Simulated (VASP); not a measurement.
# Ga4AsP3 (Amm2) in VASP: relaxation of cell and atoms with PBE

Aim: the relaxation of cell and atoms of Ga4AsP3 with PBE.

All numbers are computed with VASP 6.6.1; they aren't measurements. Logs are shortened: lines on timing, memory, paths and dates and some standing lists are left out, and cuts for length are marked.

## 1. The cell of the first run

It takes space group Amm2 (No. 38, orthorhombic). Conventional cell: a = 3.733 Å, b = 7.466 Å, c = 10.559 Å, α = 90.00°, β = 90.00°, γ = 90.00°. P (site symmetry mm2) has 4 Ga at 2.29 Å within 3.0 Å. P (site symmetry m) has 4 Ga at 2.29 Å within 3.0 Å. Within 3.0 Å of As (site symmetry mm2) lie 4 Ga at 2.29 Å. Ga (site symmetry mm2) has 4 P at 2.29 Å within 3.0 Å. Within 3.0 Å of Ga (site symmetry m) lie 3 P at 2.29 Å and 1 As at 2.29 Å. Ga (site symmetry mm2) has 2 P at 2.29 Å and 2 As at 2.29 Å within 3.0 Å.

## 2. Relaxation of cell and atoms, PBE

The input, INCAR:

```
ALGO = Normal
EDIFF = 1E-7
EDIFFG = -0.005
ENCUT = 600
GGA = PE
IBRION = 2
ISIF = 3
ISMEAR = -1
LASPH = True
LCHARG = False
LREAL = False
LWAVE = False
NELM = 60
NSW = 80
PREC = Accurate
SIGMA = 0.02
```

The input, KPOINTS:

```
k-points
0
Gamma
  6 4 4
```

The input, POSCAR:

```
Ga4AsP3
1.0
    3.7330631928      0.0000000000      0.0000000000
    0.0000000000      3.7330631928      5.2793485965
    0.0000000000     -3.7330631928      5.2793485965
P As Ga
3 1 4
Direct
    0.0000000000      0.0000000000      0.0000000000
    0.5000000000      0.0000000000      0.5000000000
    0.5000000000      0.5000000000      0.0000000000
    0.0000000000      0.5000000000      0.5000000000
    0.5000000000      0.8750000000      0.8750000000
    0.0000000000      0.8750000000      0.3750000000
    0.0000000000      0.3750000000      0.8750000000
    0.5000000000      0.3750000000      0.3750000000
```

Potentials or basis: VASP PAW PBE potentials, release 64 (P, As, Ga_d).

The run is started by

```bash
> cat potpaw_PBE.64/P/POTCAR potpaw_PBE.64/As/POTCAR potpaw_PBE.64/Ga_d/POTCAR > POTCAR
> mpirun -np 1 vasp_std > vasp.out
```

OUTCAR:

```text
EDIFF = 1E-7
   EDIFFG = -0.005
   ENCUT = 600
   GGA = PE
   IBRION = 2
   ISIF = 3
   ISMEAR = -1
   LASPH = True
   LREAL = False
   NELM = 60
   NSW = 80
   PREC = Accurate

 ion  position               nearest neighbor table
   1  0.000  0.000  0.000-   5 2.29   6 2.29   7 2.29   5 2.29
   2  0.500  0.000  0.500-   5 2.29   6 2.29   8 2.29   6 2.29
   3  0.500  0.500  0.000-   5 2.29   7 2.29   8 2.29   7 2.29
   4  0.000  0.500  0.500-   6 2.29   7 2.29   8 2.29   8 2.29
   5  0.500  0.875  0.875-   1 2.29   2 2.29   3 2.29   1 2.29
   6  0.000  0.875  0.375-   1 2.29   2 2.29   4 2.29   2 2.29
   7  0.000  0.375  0.875-   1 2.29   3 2.29   4 2.29   3 2.29
   8  0.500  0.375  0.375-   2 2.29   3 2.29   4 2.29   4 2.29

  LATTYP: Found a base centered orthorhombic cell.
 ALAT       =     7.4661263856
 B/A-ratio  =     1.4142135624
 C/A-ratio  =     0.5000000000

  Lattice vectors:

 A1 = (   0.0000000000,   3.7330631928,  -5.2793485965)
 A2 = (   0.0000000000,   3.7330631928,   5.2793485965)
 A3 = (   3.7330631928,   0.0000000000,   0.0000000000)

Analysis of symmetry for initial positions (statically):
=====================================================================
 Subroutine PRICEL returns:
 Original cell was already a primitive cell.

 Routine SETGRP: Setting up the symmetry group for a
 base centered orthorhombic supercell.

 Subroutine GETGRP returns: Found  4 space group operations
 (whereof  4 operations were pure point group operations)
 out of a pool of  8 trial point group operations.

The static configuration has the point symmetry C_2v.

Analysis of symmetry for dynamics (positions and initial velocities):
=====================================================================
 Subroutine PRICEL returns:
 Original cell was already a primitive cell.

 Routine SETGRP: Setting up the symmetry group for a
 base centered orthorhombic supercell.

 Subroutine GETGRP returns: Found  4 space group operations
 (whereof  4 operations were pure point group operations)
 out of a pool of  8 trial point group operations.

The dynamic configuration has the point symmetry C_2v.

 Subroutine INISYM returns: Found  4 space group operations
 (whereof  4 operations are pure point group operations),
 and found     1 'primitive' translations

----------------------------------------------------------------------------------------

                                     Primitive cell

  volume of cell :     147.1435

  direct lattice vectors                    reciprocal lattice vectors
     3.733063193  0.000000000  0.000000000     0.267876526  0.000000000  0.000000000
     0.000000000  3.733063193  5.279348597     0.000000000  0.133938263  0.094708654
     0.000000000 -3.733063193  5.279348597     0.000000000 -0.133938263  0.094708654

  length of vectors
     3.733063193  6.465855118  6.465855118     0.267876526  0.164040201  0.164040201

  position of ions in fractional coordinates (direct lattice)
     0.000000000  0.000000000  0.000000000
     0.500000000  1.000000000  0.500000000
     0.500000000  0.500000000  1.000000000
     0.000000000  0.500000000  0.500000000
     0.500000000  0.875000000  0.875000000
     0.000000000  0.875000000  0.375000000
     0.000000000  0.375000000  0.875000000
     0.500000000  0.375000000  0.375000000

  ion indices of the primitive-cell ions
   primitive index   ion index
                 1           1
                 2           2
                 3           3
                 4           4
                 5           5
                 6           6
                 7           7
                 8           8

----------------------------------------------------------------------------------------

 KPOINTS: k-points

Automatic generation of k-mesh.
 Grid dimensions read from file:
 generate k-points for:    6    4    4

 Generating k-lattice:

  Cartesian coordinates                     Fractional coordinates (reciprocal lattice)
     0.044646088  0.000000000  0.000000000     0.166666667  0.000000000  0.000000000
     0.000000000  0.033484566  0.023677164     0.000000000  0.250000000 -0.000000000
     0.000000000 -0.033484566  0.023677164     0.000000000 -0.000000000  0.250000000

  Length of vectors
     0.044646088  0.041010050  0.041010050

  Shift w.r.t. Gamma in fractional coordinates (k-lattice)
     0.000000000  0.000000000  0.000000000

 Subroutine IBZKPT returns following result:
 ===========================================

 Found     28 irreducible k-points:

 Following reciprocal coordinates:
            Coordinates               Weight
  0.000000  0.000000  0.000000      1.000000
  0.166667  0.000000  0.000000      2.000000
  0.333333  0.000000  0.000000      2.000000
  0.500000  0.000000  0.000000      1.000000
  0.000000  0.250000  0.000000      4.000000
  0.166667  0.250000  0.000000      8.000000
[... 16 lines left out ...]
  0.333333 -0.250000  0.250000      4.000000
  0.500000 -0.250000  0.250000      2.000000
 [... further k-points ...]
   k-points           NKPTS =     28   k-points in BZ     NKDIM =     28   number of bands    NBANDS=     43
   number of dos      NEDOS =    301   number of ions     NIONS =      8
   total plane-waves  NPLWV =  87480
   dimension x,y,z NGX =    30 NGY =   54 NGZ =   54
   dimension x,y,z NGXF=    60 NGYF=  108 NGZF=  108
   ions per type =               3   1   4
   NGX,Y,Z   is equivalent  to a cutoff of  13.36, 13.88, 13.88 a.u.
   NGXF,Y,Z  is equivalent  to a cutoff of  26.72, 27.77, 27.77 a.u.
 SYSTEM =  unknown system
   PREC   = accura    normal or accurate (medium, high low for compatibility)
   ISTART =      0    job   : 0-new  1-cont  2-samecut
   ICHARG =      2    charge: 1-file 2-atom 10-const
   ISPIN  =      1    spin polarized calculation?
   LNONCOLLINEAR =      F non collinear calculations
   LSORBIT =      F    spin-orbit coupling
   LASPH  =      T    aspherical Exc in radial PAW
   ENCUT  =  600.0 eV  44.10 Ry    6.64 a.u.   7.46 12.91 12.91*2*pi/ulx,y,z
   NELM   =     60;   NELMIN=  2; NELMDL= -5     # of ELM steps
   EDIFF  = 0.1E-06   stopping-criterion for ELM
   LREAL  =      F    real-space projection
   EDIFFG = -.5E-02   stopping-criterion for IOM
   NSW    =     80    number of steps for IOM
   IBRION =      2    ionic relax: 0-MD 1-quasi-New 2-CG
   NFREE  =      1    steps in history (QN), initial steepest desc. (CG)
   ISIF   =      3    stress and relaxation
   ISYM   =      2    0-nonsym 1-usesym 2-fastsym
   POTIM  = 0.5000    time-step for ionic-motion
   TEBEG  =    0.0;   TEEND  =   0.0 temperature during run
   PSTRESS=    0.0 pullay stress
   NELECT =      72.0000    total number of electrons
   NUPDOWN=      -1.0000    fix difference up-down
   EMIN   =  10.00;   EMAX   =-10.00  energy-range for DOS
   EFERMI =   0.00;   METHOD = LEGACY
   ISMEAR =    -1;   SIGMA  =   0.02  broadening in eV -4-tet -1-fermi 0-gaus
   EFERMI_NEDOS =   21; number of points for ismear=-14 and -15
   IALGO  =     38    algorithm
   IMIX   =      4    mixing-type and parameters
     AMIX     =   0.40;   BMIX     =  1.00
     AMIX_MAG =   1.60;   BMIX_MAG =  1.00
  volume/ion in A,a.u.               =      18.39       124.12
  Fermi-wavevector in a.u.,A,eV,Ry     =   1.290046  2.437834 22.643083  1.664220
  Thomas-Fermi vector in A             =   2.421902
   LORBIT       =      0    0 simple, 1 ext, 2 COOP (PROOUT), +10 PAW based schemes
   GGA     = PE    functional components
   LHFCALC =     F    Hartree Fock is set to
   AEXX    =    0.0000 exact exchange contribution
   IVDW    =     0    specifies the selected vdW correction
   LEPSILON=     F    determine dielectric tensor
   LRPA    =     F    only Hartree local field effects (RPA)
 conjugate gradient relaxation of ions
 non-spin polarized calculation
  energy-cutoff  :      600.00
  volume of cell :      147.14
 maximum number of plane-waves:      4943
 NGX is ok and might be reduce to    30
   NGX = 15   NGY = 25   NGZ = 25

--------------------------------------- Ionic step        1  -------------------------------------------

 number of electron      71.9999981 magnetization

 Free energy of the ion-electron system (eV)
  ---------------------------------------------------
  ext. energy  EPLUGINS =         0.00000000
  ---------------------------------------------------
  free energy    TOTEN  =       -34.38267833 eV

  energy without entropy =      -34.38267833  energy(sigma->0) =      -34.38267833

 E-fermi :   6.2017     XC(G=0): -10.3436

 val. band max:        5.7983345883   @ k =   0.0000   0.0000   0.0000
 cond. band min:       7.1130678303   @ k =   0.5000   0.5000   0.5000
 fundamental gap:      1.3147332420
 Fermi energy:         6.2017360510

 k-point     1 :       0.0000    0.0000    0.0000
  band No.  band energies     occupation
      1      -9.3351      2.00000
      2      -9.2322      2.00000
      3      -9.2265      2.00000
      4      -9.1392      2.00000
      5      -9.1301      2.00000
      6      -9.1187      2.00000
[... 2327 lines left out ...]
  FREE ENERGIE OF THE ION-ELECTRON SYSTEM (eV)
  ---------------------------------------------------
  free  energy   TOTEN  =       -35.5667804142 eV

  energy  without entropy=      -35.5667804142  energy(sigma->0) =      -35.56678041

[... ionic steps 4 to 11 ...]

--------------------------------------- Ionic step       12  -------------------------------------------

 number of electron      71.9999978 magnetization

------------------------ aborting loop because EDIFF is reached ----------------------------------------

  FORCE on cell =-STRESS in cart. coord.  units (eV):
  Direction    XX          YY          ZZ          XY          YZ          ZX
  --------------------------------------------------------------------------------------
  -------------------------------------------------------------------------------------
  Total        0.0943866      0.0996731      0.0919337      0.0000000      0.0000000      0.0000000
  in kB        0.8774589      0.9266049      0.8546557      0.0000000      0.0000000      0.0000000
  external PRESSURE =       0.8862398 kB  Pullay stress =       0.0000000 kB
[... 69 lines left out ...]
  energy  without entropy=      -35.5737892511  energy(sigma->0) =      -35.57378925

--------------------------------------- Ionic step       14  -------------------------------------------

 number of electron      71.9999978 magnetization

 Free energy of the ion-electron system (eV)
  ---------------------------------------------------
  ext. energy  EPLUGINS =         0.00000000
  ---------------------------------------------------
  free energy    TOTEN  =       -35.57378929 eV

  energy without entropy =      -35.57378929  energy(sigma->0) =      -35.57378929

 E-fermi :   4.6151     XC(G=0):  -9.6143

 val. band max:        4.1932088240   @ k =   0.0000   0.0000   0.0000
 cond. band min:       5.2893302830   @ k =   0.0000   0.0000   0.0000
 fundamental gap:      1.0961214590
 Fermi energy:         4.6150609560

 k-point     1 :       0.0000    0.0000    0.0000
  band No.  band energies     occupation
      1     -10.5773      2.00000
      2     -10.5472      2.00000
      3     -10.5138      2.00000
      4     -10.5019      2.00000
      5     -10.4697      2.00000
      6     -10.4504      2.00000
[... 1130 lines left out ...]
  FREE ENERGIE OF THE ION-ELECTRON SYSTEM (eV)
  ---------------------------------------------------
  free  energy   TOTEN  =       -35.5737892900 eV

  energy  without entropy=      -35.5737892900  energy(sigma->0) =      -35.57378929

 reached required accuracy - stopping structural energy minimisation
```

Wall time 37 min (1 thread of Intel Xeon Platinum 8259CL at 2.50GHz (Skylake/Cascade Lake), shared host); peak memory 0.42 GiB.

What came out:

```
Free energy                           : -35.5738 eV
Relaxed volume                        : 21.55 Å³/atom
Relaxed cell                          : a = 3.937 Å, b = 6.814 Å, c = 6.814 Å, α = 70.57°, β = 90.00°, γ = 90.00°
Space group after relaxing (to 0.1 Å) : Amm2 (No. 38)
Energy gained by relaxing             : 148.9 meV/atom
Ionic steps                           : 14
Pressure after relaxing               : 0.0 GPa
Largest force after relaxing          : 0.005 eV/Å
Band gap on the k mesh                : 1.10 eV
```

Forces on the atoms (eV/Å):
```
P    0.000  0.000 -0.002
P    0.000 -0.005  0.000
P    0.000  0.005  0.000
As   0.000  0.000  0.003
Ga   0.000  0.000  0.004
Ga   0.000  0.002 -0.002
Ga   0.000 -0.002 -0.002
Ga   0.000  0.000  0.000
```

Step by step:
```
step  energy change (eV)  largest force (eV/Å)  pressure (GPa)  volume (Å³)
   1              0.0000                1.0991           16.53       147.14
   2             -0.8046                0.0490           -5.90       191.36
   3             -1.1841                0.2732           -0.15       172.83
   4             -1.1838                0.2847            0.07       172.29
   5             -1.1895                0.1138            0.17       172.02
   6             -1.1906                0.0236            0.24       171.85
   7             -1.1910                0.0094           -0.09       172.66
   8             -1.1911                0.0105            0.09       172.43
   9             -1.1911                0.0085           -0.12       172.55
  10             -1.1911                0.0092            0.00       172.48
  11             -1.1911                0.0089           -0.05       172.50
  12             -1.1911                0.0041            0.09       172.34
  13             -1.1911                0.0070           -0.02       172.39
  14             -1.1911                0.0050            0.02       172.38
```

Final structure:
```
P As Ga
1.0
     3.93716    0.00000    0.00000
     0.00000    3.93581    5.56196
     0.00000   -3.93581    5.56196
P As Ga
3 1 4
Direct
  0.00000 0.00001 0.00001
  0.50000 0.99991 0.50001
  0.50000 0.50001 0.99991
  0.00000 0.50015 0.50015
  0.50000 0.87531 0.87531
  0.00000 0.88244 0.37215
  0.00000 0.37215 0.88244
  0.50000 0.37002 0.37002
```

Caveat: the volume moved by over 15 % at a fixed basis, so the end points are rough. A k mesh can miss the band edges.
